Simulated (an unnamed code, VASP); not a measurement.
**Two plane-wave programs on InSb**

File POSCAR:

```
InSb
1.0
   -0.1371891961      3.2735043421      3.2735043421
    3.2735043421     -0.1371891961      3.2735043421
    3.2735043421      3.2735043421     -0.1371891961
In Sb
1 1
Direct
   -0.0032587236     -0.0032587236     -0.0032587236
    0.2532587236      0.2532587236      0.2532587236
```

File INCAR.step1:

```
SYSTEM = InSb
ALGO = Normal
EDIFF = 1E-4
ENCUT = 520
GGA = PE
GGA_COMPAT = .FALSE.
ISMEAR = -1
LASPH = .TRUE.
LCHARG = .FALSE.
LREAL = .FALSE.
LSORBIT = .TRUE.
LWAVE = .TRUE.
MAGMOM = 0 0 0 0 0 0
NBANDS = 30
NELM = 150
PREC = Accurate
SIGMA = 0.02
```

The input INCAR.step2:

```
SYSTEM = InSb
ALGO = Normal
EDIFF = 1E-6
ENCUT = 520
GGA_COMPAT = .FALSE.
ISIF = 2
ISMEAR = -1
ISTART = 1
LASPH = .TRUE.
LCHARG = .FALSE.
LMIXTAU = .TRUE.
LORBIT = 11
LORBMOM = .TRUE.
LREAL = .FALSE.
LSORBIT = .TRUE.
LWAVE = .FALSE.
MAGMOM = 0 0 0 0 0 0
METAGGA = R2SCAN
NBANDS = 30
NELM = 150
PREC = Accurate
SIGMA = 0.02
```

KPOINTS

```
k-points
0
G
  6 6 6
  0 0 0
```

Input for the unnamed code:

```yaml
crystal:
  lattice:
    - [-0.1371891961, 3.2735043421, 3.2735043421]
    - [3.2735043421, -0.1371891961, 3.2735043421]
    - [3.2735043421, 3.2735043421, -0.1371891961]
  atoms:
    - { symbol: In, position: [-0.0032587236, -0.0032587236, -0.0032587236] }
    - { symbol: Sb, position: [0.2532587236, 0.2532587236, 0.2532587236] }
kpoints:
  mp_grid: { grid: [6, 6, 6] }
  band_path:
    path:
      - [0.0, 0.0, 0.0]
      - [-0.5, -0.5, 0.0]
      - [-0.375, -0.375, 0.25]
      - [-0.375, 0.0, 0.375]
      - [0.0, 0.0, 0.5]
      - [-0.5, -0.25, 0.25]
      - [-0.036458, 0.0, 0.036458]
      - [0.5, 0.5, 0.5]
    npoints: 1
hamiltonian:
  xc: r2scan
scf:
  occupations: { method: fermi_dirac, width: 0.02 }
  n_extra_bands: 8
magnetization:
  noncollinear: true
  spin_orbit: true
output:
  forces: true
  stress: true
  eigenvalues: true
```

Change from the starting cell: epitaxial_111 strain +4.0%.

Alike in both runs: task single point; functional r2SCAN; k mesh 6 × 6 × 6; occupations fermi-dirac, width 0.02 eV; non-collinear spin, spin-orbit coupling.

|  | VASP | unnamed code |
| --- | --- | --- |
| version | VASP 6.6.1 | unnamed code |
| potentials or method | VASP PAW PBE potentials, release 64 (In_d, Sb) | plane waves, PAW |
| plane-wave cutoff (eV) | 520 | 500 |
| valence electrons in the cell | 18 | 28 |

```tsv
	VASP	unnamed code	unnamed code less VASP
pressure (GPa)	-2.0	-2.1	-0.04
traceless stress, the component that is largest in VASP (GPa)	1.04	1.03	-0.002
```

VASP's potentials were made for PBE, not for r2SCAN. VASP's potentials hold 18 valence electrons a cell and the unnamed code's 28, so a difference there can come from the potentials and not from the codes.

Time and hardware:

- unnamed code: 8.1 s of wall time on 1 NVIDIA H100 GPU, with 2 threads of an AMD EPYC 7R13 (Zen 3).

Each time is that of a single run on a shared host, so it is rough. A run may also have computed things that aren't shown. The unnamed code was a development build. These times show the scale of the cost.
